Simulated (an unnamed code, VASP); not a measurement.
One calculation of P, two programs

```
CELL_PARAMETERS angstrom
3.41150 0.00000 0.00000
0.00000 3.41150 0.00000
0.00000 0.00000 5.50812
ATOMIC_POSITIONS crystal
P 0.00000 0.50000 0.50000
P 0.50000 0.00000 0.50000
P 0.50000 0.50000 0.00000
```

Alike in both runs: task relaxation of cell and atoms; functional PBE; k mesh 6 × 6 × 4; occupations gaussian, width 0.1 eV; no spin polarisation.

```csv
,VASP,unnamed code
version,VASP 6.6.1,unnamed code
potentials or method,"VASP PAW PBE potentials, release 64 (P)","scalar-relativistic, plane waves, PAW"
plane-wave cutoff (eV),600,420
valence electrons in the cell,15,15
```

```tsv
	VASP	unnamed code	unnamed code less VASP
gap on the k mesh at the Fermi level, each at its own relaxed structure (eV)	none	none	-
relaxed volume (Å³/atom)	16.41	16.44	+0.034
relaxed length of the cell vector where the two differ most in proportion (Å)	3.913	3.880	-0.0324
```

A gap of «none» marks a metal or a gap that the smearing closes.

Noted on VASP's run: the volume moved by over 15 %.

Cost of the runs:

- unnamed code: 40 s of wall time on 1 thread of an Intel Xeon at 2.5 GHz (Skylake/Cascade Lake), started by `dft run input.yaml --threads 1 --pin off --max-ram 2560MiB --backend cpu --events-out ev --progress --plain --runs-dir out`.

Each run was timed once on a host shared with other jobs, which can slow it. The unnamed code's time covers its whole relaxation, of 13 steps. The unnamed code was a development build. These times show the scale of the cost.
